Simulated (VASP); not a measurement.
The system is Si2W.

```xyz
3
Lattice="-1.6069 1.6069 3.9150 1.6069 -1.6069 3.9150 1.6069 1.6069 -3.9150" Properties=species:S:1:pos:R:3 pbc="T T T"
W     0.0000    0.0000    0.0000
Si    0.0000    0.0000    5.2092
Si    0.0000    0.0000    2.6207
```

Base run:

```yaml
Program: VASP 6.6.1
Functional: PBEsol
Potentials_or_basis: VASP PAW PBE potentials, release 64 (W_sv, Si)
Cutoff: 520 eV
k_mesh: 12 × 12 × 12
Occupations: fermi-dirac, width 0.05 eV
Spin: no spin polarisation
Hubbard_terms: W d U = 6.0 eV
```

Its results: band gap on the k mesh zero (bands 11 and 12 overlap by 1.24 eV); pressure 4.3 GPa; largest force 0.061 eV/Å.

Problem. The run is repeated on the same cell with these changes: hubbard terms from W d U = 6.0 eV to W d U = 2.0 eV. What comes out?

Solution. Band gap on the k mesh zero (bands 11 and 12 overlap by 1.30 eV); pressure 0.1 GPa; largest force 0.015 eV/Å.

Caveats: the PAW data sets were made with another functional, which shifts forces and pressure a little; spin-orbit coupling is left out, which moves the levels of the heavy elements; U without spin polarisation on a metal has little footing; the U is typed as a test and isn't derived for this compound; the cell stands under pressure (at least some runs).

Timing: of two timed runs behind this (PBEsol+U single point; inputs of 3 atoms), the shorter needed 52 s of wall time and the longer 63 s, on one MPI rank of Intel Xeon 6975P-C (Granite Rapids). Launch command: `mpirun -np 1 vasp_std > vasp.out`. The hosts were shared with other jobs.
